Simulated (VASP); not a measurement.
Write the native input for VASP 6.6.1 that does the following.

```
Task                               : single point
Functional                         : PBE0
Potentials or basis                : VASP PAW PBE potentials, release 64 (Mo_sv, S)
Cutoff                             : 520 eV
k mesh                             : 6 × 6 × 1
Occupations                        : gaussian, width 0.01 eV
Spin                               : no spin polarisation
Dipole correction                  : yes
Grid for exact exchange (PRECFOCK) : Normal
Further INCAR settings             : ALGO = Normal; EDIFF = 1e-06; NBANDS = 20
Share of exact exchange            : 0.25
```

The system is MoS2, a slab with vacuum.

```
CELL_PARAMETERS angstrom
3.18387 0.00000 0.00000
-1.59194 2.75731 0.00000
0.00000 0.00000 30.57252
ATOMIC_POSITIONS crystal
Mo 0.33333 0.66667 0.29438
S 0.66667 0.33333 0.34516
S 0.66667 0.33333 0.24360
```

One way to write it, as run:

POSCAR

```
MoS2
1.0
    3.1838719043      0.0000000000      0.0000000000
   -1.5919359521      2.7573139516      0.0000000000
    0.0000000000      0.0000000000     30.5725179208
Mo S
1 2
Direct
    0.3333333333      0.6666666667      0.2943820337
    0.6666666667      0.3333333333      0.3451609394
    0.6666666667      0.3333333333      0.2436031280
```

INCAR.step1

```
  ALGO = Normal
  DIPOL = 0.5 0.5 0.294
  EDIFF = 1E-5
  ENCUT = 520
  GGA = PE
  IDIPOL = 3
  ISIF = 2
  ISMEAR = 0
  LASPH = T
  LDIPOL = T
  LREAL = F
  LWAVE = T
  NBANDS = 20
  NELM = 80
  PREC = Accurate
  SIGMA = 0.01
```

INCAR.step2

```
  AEXX = 0.25
  ALGO = Normal
  DIPOL = 0.5 0.5 0.294
  EDIFF = 1E-6
  ENCUT = 520
  GGA = PE
  IDIPOL = 3
  ISIF = 2
  ISMEAR = 0
  ISTART = 1
  LASPH = T
  LCHARG = T
  LDIPOL = T
  LELF = T
  LHFCALC = T
  LREAL = F
  LVACPOTAV = T
  LVHAR = T
  LWAVE = F
  NBANDS = 20
  NELM = 80
  PREC = Accurate
  PRECFOCK = Normal
  SIGMA = 0.01
```

KPOINTS

```
k-points
0
Gamma
  6 6 1
```

Potentials or basis: VASP PAW PBE potentials, release 64 (Mo_sv, S).

The run is started by

```sh
$ cat potpaw_PBE.64/Mo_sv/POTCAR potpaw_PBE.64/S/POTCAR > POTCAR
$ cp INCAR.step1 INCAR
$ mpirun -np 1 vasp_std > vasp.out
$ cp INCAR.step2 INCAR
$ mpirun -np 1 vasp_std > vasp.out
```

Results of the run:

```json
{
 "Largest force": "0.334 eV/Å",
 "Band gap on the k mesh": "2.81 eV"
}
```

Caveat: the PAW data sets were made with another functional, which shifts forces and pressure a little.

Wall time 54 min on 1 thread of Intel Xeon 8259CL, on a shared host, peak memory 0.42 GiB.
